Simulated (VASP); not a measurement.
Wanted: the native input for a VASP 6.6.1 run.

| Quantity | Value |
| --- | --- |
| Task | electric field gradients |
| Functional | PBEsol |
| Potentials or basis | VASP PAW PBE potentials, release 64 (Sb) |
| Cutoff | 400 eV |
| k mesh | 13 × 13 × 13 |
| Occupations | fermi-dirac, width 0.05 eV |
| Spin | no spin polarisation |
| Dipole correction | no |
| Further INCAR settings | ALGO = Normal; EDIFF = 1e-08; NBANDS = 8 |

The structure of Sb lies in POSCAR:

```
Sb
1.0
    3.2548000000      0.0000000000      0.0000000000
    0.0000000000      3.2548000000      0.0000000000
    0.0000000000      0.0000000000      3.1600000000
Sb
1
Direct
    0.0000000000      0.0000000000      0.0000000000
```

This cell differs from its parent crystal: equal xx and yy strain of +3 %.

One way to write it, as run:

INCAR

```
SYSTEM = Sb
ALGO = Normal ; EDIFF = 1E-8
ENCUT = 400 ; GGA = PS
GGA_COMPAT = .False. ; ISIF = 2
ISMEAR = -1 ; LASPH = .True.
LCHARG = .False. ; LEFG = .True.
LREAL = .False. ; LWAVE = .False.
NBANDS = 8 ; NELM = 120
PREC = Accurate ; SIGMA = 0.05
```

KPOINTS

```
k-points
0
Gamma
  13 13 13
  0 0 0
```

Potentials or basis: VASP PAW PBE potentials, release 64 (Sb).

Command:

```console
$ cat potpaw_PBE.64/Sb/POTCAR > POTCAR
$ mpirun -np 1 vasp_std > vasp.out
```

It gave:

The pressure is -6.8 GPa. The band gap on the k mesh is zero (an odd number of electrons rules out a gap without spin polarisation). The largest electric field gradient by atom is Sb -10.7 V/Å².

Caveat: the cell differs from its parent crystal (equal xx and yy strain of +3 %); the cell stands under tension; without QUAD_EFG the Cq values of the log hold for a quadrupole moment of 1 mb, not for the nuclei; the PAW data sets were made with another functional, which shifts forces and pressure a little; spin-orbit coupling is left out, which moves the levels of the heavy elements; an odd number of electrons without spin polarisation forces a metal; a magnetic or distorted state may lie lower.

It took 14 s on 1 thread of Intel Xeon 8481C, with other jobs on the host, peak memory 0.16 GiB.
